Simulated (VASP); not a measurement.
# MgSe (F-43m) in VASP: single point with LDA

Aim: the single point of MgSe with LDA.

All numbers are computed with VASP 6.6.1; they aren't measurements. Logs are shortened: lines on timing, memory, paths and dates and some standing lists are left out, and cuts for length are marked.

## (1) The cell of the first run

The structure is cubic, space group F-43m (No. 216). The conventional cell has a = 5.871 Å, b = 5.871 Å, c = 5.871 Å, α = 90.00°, β = 90.00°, γ = 90.00°. Mg (site symmetry -43m) has 4 Se at 2.54 Å within 3.4 Å. Se (site symmetry -43m) has 4 Mg at 2.54 Å within 3.4 Å.

## (2) Single point, LDA

INCAR reads:

```
ALGO = Normal
EDIFF = 1E-6
ENCUT = 600
GGA_COMPAT = False
ISIF = 2
ISMEAR = 0
LASPH = True
LCHARG = False
LREAL = False
LWAVE = False
NBANDS = 11
NELM = 120
PREC = Accurate
SIGMA = 0.02
```

KPOINTS reads:

```
k-points
0
Gamma
  8 8 8
```

POSCAR reads:

```
MgSe
1.0
    0.0000000000      2.9356600671      2.9356600671
    2.9356600671      0.0000000000      2.9356600671
    2.9356600671      2.9356600671      0.0000000000
Mg Se
1 1
Direct
    0.0000000000      0.0000000000      0.0000000000
    0.2500000000      0.2500000000      0.2500000000
```

Potentials or basis: VASP PAW LDA potentials, release 64 (Mg, Se).

The run is started by

```
$ cat potpaw_LDA.64/Mg/POTCAR potpaw_LDA.64/Se/POTCAR > POTCAR
$ mpirun -np 1 vasp_std > vasp.out
```

OUTCAR:

```text
EDIFF = 1E-6
   ENCUT = 600
   ISIF = 2
   ISMEAR = 0
   LASPH = True
   LREAL = False
   NELM = 120
   PREC = Accurate

 ion  position               nearest neighbor table
   1  0.000  0.000  0.000-   2 2.54   2 2.54   2 2.54   2 2.54
   2  0.250  0.250  0.250-   1 2.54   1 2.54   1 2.54   1 2.54

  LATTYP: Found a face centered cubic cell.
 ALAT       =     5.8713201342

  Lattice vectors:

 A1 = (   0.0000000000,   2.9356600671,   2.9356600671)
 A2 = (   2.9356600671,   0.0000000000,   2.9356600671)
 A3 = (   2.9356600671,   2.9356600671,   0.0000000000)

Analysis of symmetry for initial positions (statically):
=====================================================================
 Subroutine PRICEL returns:
 Original cell was already a primitive cell.

 Routine SETGRP: Setting up the symmetry group for a
 face centered cubic supercell.

 Subroutine GETGRP returns: Found 24 space group operations
 (whereof 24 operations were pure point group operations)
 out of a pool of 48 trial point group operations.

The static configuration has the point symmetry T_d .

Analysis of symmetry for dynamics (positions and initial velocities):
=====================================================================
 Subroutine PRICEL returns:
 Original cell was already a primitive cell.

 Routine SETGRP: Setting up the symmetry group for a
 face centered cubic supercell.

 Subroutine GETGRP returns: Found 24 space group operations
 (whereof 24 operations were pure point group operations)
 out of a pool of 48 trial point group operations.

The dynamic configuration has the point symmetry T_d .

 Subroutine INISYM returns: Found 24 space group operations
 (whereof 24 operations are pure point group operations),
 and found     1 'primitive' translations

----------------------------------------------------------------------------------------

                                     Primitive cell

  volume of cell :      50.5996

  direct lattice vectors                    reciprocal lattice vectors
     0.000000000  2.935660067  2.935660067    -0.170319447  0.170319447  0.170319447
     2.935660067  0.000000000  2.935660067     0.170319447 -0.170319447  0.170319447
     2.935660067  2.935660067  0.000000000     0.170319447  0.170319447 -0.170319447

  length of vectors
     4.151650281  4.151650281  4.151650281     0.295001936  0.295001936  0.295001936

  position of ions in fractional coordinates (direct lattice)
     0.000000000  0.000000000  0.000000000
     0.250000000  0.250000000  0.250000000

  ion indices of the primitive-cell ions
   primitive index   ion index
                 1           1
                 2           2

----------------------------------------------------------------------------------------

 KPOINTS: k-points

Automatic generation of k-mesh.
 Grid dimensions read from file:
 generate k-points for:    8    8    8

 Generating k-lattice:

  Cartesian coordinates                     Fractional coordinates (reciprocal lattice)
    -0.021289931  0.021289931  0.021289931     0.125000000  0.000000000  0.000000000
     0.021289931 -0.021289931  0.021289931     0.000000000  0.125000000  0.000000000
     0.021289931  0.021289931 -0.021289931     0.000000000  0.000000000  0.125000000

  Length of vectors
     0.036875242  0.036875242  0.036875242

  Shift w.r.t. Gamma in fractional coordinates (k-lattice)
     0.000000000  0.000000000  0.000000000

 Subroutine IBZKPT returns following result:
 ===========================================

 Found     29 irreducible k-points:

 Following reciprocal coordinates:
            Coordinates               Weight
  0.000000  0.000000  0.000000      1.000000
  0.125000  0.000000  0.000000      8.000000
  0.250000  0.000000  0.000000      8.000000
  0.375000  0.000000  0.000000      8.000000
  0.500000  0.000000  0.000000      4.000000
  0.125000  0.125000  0.000000      6.000000
[... 16 lines left out ...]
  0.500000  0.250000  0.125000     48.000000
 -0.375000  0.250000  0.125000     24.000000
 [... further k-points ...]
   k-points           NKPTS =     29   k-points in BZ     NKDIM =     29   number of bands    NBANDS=     11
   number of dos      NEDOS =    301   number of ions     NIONS =      2
   total plane-waves  NPLWV =  46656
   dimension x,y,z NGX =    36 NGY =   36 NGZ =   36
   dimension x,y,z NGXF=    72 NGYF=   72 NGZF=   72
   ions per type =               1   1
   NGX,Y,Z   is equivalent  to a cutoff of  14.42, 14.42, 14.42 a.u.
   NGXF,Y,Z  is equivalent  to a cutoff of  28.83, 28.83, 28.83 a.u.
 SYSTEM =  unknown system
   PREC   = accura    normal or accurate (medium, high low for compatibility)
   ISTART =      0    job   : 0-new  1-cont  2-samecut
   ICHARG =      2    charge: 1-file 2-atom 10-const
   ISPIN  =      1    spin polarized calculation?
   LNONCOLLINEAR =      F non collinear calculations
   LSORBIT =      F    spin-orbit coupling
   LASPH  =      T    aspherical Exc in radial PAW
   ENCUT  =  600.0 eV  44.10 Ry    6.64 a.u.   8.29  8.29  8.29*2*pi/ulx,y,z
   NELM   =    120;   NELMIN=  2; NELMDL= -5     # of ELM steps
   EDIFF  = 0.1E-05   stopping-criterion for ELM
   LREAL  =      F    real-space projection
   EDIFFG = 0.1E-04   stopping-criterion for IOM
   NSW    =      0    number of steps for IOM
   IBRION =     -1    ionic relax: 0-MD 1-quasi-New 2-CG
   NFREE  =      0    steps in history (QN), initial steepest desc. (CG)
   ISIF   =      2    stress and relaxation
   ISYM   =      2    0-nonsym 1-usesym 2-fastsym
   POTIM  = 0.5000    time-step for ionic-motion
   TEBEG  =    0.0;   TEEND  =   0.0 temperature during run
   PSTRESS=    0.0 pullay stress
   NELECT =       8.0000    total number of electrons
   NUPDOWN=      -1.0000    fix difference up-down
   EMIN   =  10.00;   EMAX   =-10.00  energy-range for DOS
   EFERMI =   0.00;   METHOD = LEGACY
   ISMEAR =     0;   SIGMA  =   0.02  broadening in eV -4-tet -1-fermi 0-gaus
   EFERMI_NEDOS =   21; number of points for ismear=-14 and -15
   IALGO  =     38    algorithm
   IMIX   =      4    mixing-type and parameters
     AMIX     =   0.40;   BMIX     =  1.00
     AMIX_MAG =   1.60;   BMIX_MAG =  1.00
  volume/ion in A,a.u.               =      25.30       170.73
  Fermi-wavevector in a.u.,A,eV,Ry     =   0.885229  1.672841 10.661943  0.783631
  Thomas-Fermi vector in A             =   2.006235
   LORBIT       =      0    0 simple, 1 ext, 2 COOP (PROOUT), +10 PAW based schemes
   GGA     = CA    functional components
   LHFCALC =     F    Hartree Fock is set to
   AEXX    =    0.0000 exact exchange contribution
   IVDW    =     0    specifies the selected vdW correction
   LEPSILON=     F    determine dielectric tensor
   LRPA    =     F    only Hartree local field effects (RPA)
 non-spin polarized calculation
 Gauss-broadening in eV      SIGMA  =   0.02
  energy-cutoff  :      600.00
  volume of cell :       50.60
 maximum number of plane-waves:      1708
 NGX is ok and might be reduce to    36
   NGX = 17   NGY = 17   NGZ = 17

 number of electron       8.0000000 magnetization

 Free energy of the ion-electron system (eV)
  ---------------------------------------------------
  ext. energy  EPLUGINS =         0.00000000
  ---------------------------------------------------
  free energy    TOTEN  =        -8.47060339 eV

  energy without entropy =       -8.47060339  energy(sigma->0) =       -8.47060339

 E-fermi :   0.9404     XC(G=0):  -8.6606

 val. band max:        0.8048684799   @ k =   0.0000   0.0000   0.0000
 cond. band min:       3.3711962188   @ k =   0.0000   0.0000   0.0000
 fundamental gap:      2.5663277389
 Fermi energy:         0.9403778196

 k-point     1 :       0.0000    0.0000    0.0000
  band No.  band energies     occupation
      1     -10.9634      2.00000
      2       0.8049      2.00000
      3       0.8049      2.00000
      4       0.8049      2.00000
      5       3.3712      0.00000
      6       7.8855      0.00000
      7       7.8855      0.00000
      8       7.8855      0.00000
      9      11.1390      0.00000
     10      11.1390      0.00000
     11      12.4389      0.00000

 k-point     2 :       0.1250    0.0000    0.0000
  band No.  band energies     occupation
      1     -10.8841      2.00000
      2      -0.0244      2.00000
      3       0.7408      2.00000
      4       0.7408      2.00000
      5       4.1479      0.00000
      6       7.7195      0.00000
      7       8.0664      0.00000
      8       8.0664      0.00000
      9      10.5562      0.00000
     10      10.5562      0.00000
     11      12.4069      0.00000

 k-point     3 :       0.2500    0.0000    0.0000
  band No.  band energies     occupation
      1     -10.6796      2.00000
      2      -1.2918      2.00000
      3       0.5980      2.00000
      4       0.5980      2.00000
      5       4.9399      0.00000
      6       7.9676      0.00000
      7       8.1415      0.00000
      8       8.1415      0.00000
      9      10.5350      0.00000
     10      10.5350      0.00000
     11      11.5967      0.00000

 k-point     4 :       0.3750    0.0000    0.0000
  band No.  band energies     occupation
      1     -10.4528      2.00000
      2      -2.2426      2.00000
      3       0.4689      2.00000
      4       0.4689      2.00000
      5       5.0069      0.00000
      6       7.8260      0.00000
      7       7.8260      0.00000
      8       8.7167      0.00000
      9      11.6517      0.00000
     10      11.8226      0.00000
     11      11.8226      0.00000

 k-point     5 :       0.5000    0.0000    0.0000
  band No.  band energies     occupation
      1     -10.3507      2.00000
      2      -2.5960      2.00000
      3       0.4188      2.00000
      4       0.4188      2.00000
      5       4.9526      0.00000
      6       7.6667      0.00000
      7       7.6667      0.00000
      8       8.9356      0.00000
      9      12.3906      0.00000
     10      13.7157      0.00000
     11      13.7157      0.00000
[... 211 lines left out ...]
 k-point    21 :       0.5000    0.5000    0.0000
  band No.  band energies     occupation
      1     -10.1506      2.00000
      2      -2.2979      2.00000
      3      -0.3731      2.00000
      4      -0.3731      2.00000
      5       4.0307      0.00000
      6       5.5810      0.00000
      7      11.6391      0.00000
      8      12.1345      0.00000
      9      12.1345      0.00000
     10      14.5666      0.00000
     11      14.5671      0.00000

 k-point    22 :       0.3750    0.2500    0.1250
  band No.  band energies     occupation
      1     -10.5215      2.00000
      2      -1.5149      2.00000
      3      -0.1719      2.00000
      4       0.3582      2.00000
      5       5.8686      0.00000
      6       6.8580      0.00000
      7       7.6773      0.00000
      8       9.2213      0.00000
      9       9.8832      0.00000
     10      12.4812      0.00000
     11      14.1112      0.00000

 k-point    23 :       0.5000    0.2500    0.1250
  band No.  band energies     occupation
      1     -10.3334      2.00000
      2      -2.0289      2.00000
      3      -0.5627      2.00000
      4       0.1567      2.00000
      5       6.1071      0.00000
      6       6.8008      0.00000
      7       8.0286      0.00000
      8       9.1685      0.00000
      9      10.9606      0.00000
     10      13.0584      0.00000
     11      14.0311      0.00000

 k-point    24 :      -0.3750    0.2500    0.1250
  band No.  band energies     occupation
      1     -10.2503      2.00000
      2      -2.2471      2.00000
      3      -0.6798      2.00000
      4       0.0508      2.00000
      5       6.1636      0.00000
      6       6.5449      0.00000
      7       8.9195      0.00000
      8       9.1419      0.00000
      9      11.0848      0.00000
     10      12.7321      0.00000
     11      14.3325      0.00000

 [... further k-points ...]
[... 5 lines left out ...]
  --------------------------------------------------------------------------------------
  -------------------------------------------------------------------------------------
  Total       -0.0492327     -0.0492327     -0.0492327     -0.0000000      0.0000000     -0.0000000
  in kB       -1.5588956     -1.5588956     -1.5588956     -0.0000000      0.0000000     -0.0000000
  external PRESSURE =      -1.5588956 kB  Pullay stress =       0.0000000 kB

 VOLUME and BASIS-vectors are now :
 -----------------------------------------------------------------------------
  energy-cutoff  :      600.00
  volume of cell :       50.60
      direct lattice vectors                 reciprocal lattice vectors
     0.000000000  2.935660067  2.935660067    -0.170319447  0.170319447  0.170319447
     2.935660067  0.000000000  2.935660067     0.170319447 -0.170319447  0.170319447
     2.935660067  2.935660067  0.000000000     0.170319447  0.170319447 -0.170319447

 POSITION                                       TOTAL-FORCE (eV/Angst)
 -----------------------------------------------------------------------------------
      0.00000      0.00000      0.00000         0.000000      0.000000      0.000000
      1.46783      1.46783      1.46783        -0.000000     -0.000000     -0.000000
 -----------------------------------------------------------------------------------
    total drift:                                0.000000      0.000000      0.000000

  FREE ENERGIE OF THE ION-ELECTRON SYSTEM (eV)
  ---------------------------------------------------
  free  energy   TOTEN  =        -8.4706033854 eV

  energy  without entropy=       -8.4706033854  energy(sigma->0) =       -8.47060339
```

Run time: 30 s. Hardware: 1 thread of Intel Xeon 8259CL, shared host; peak memory 0.18 GiB.

Results:

* Free energy: -8.4706 eV
* Pressure: -0.2 GPa
* Band gap on the k mesh: 2.57 eV
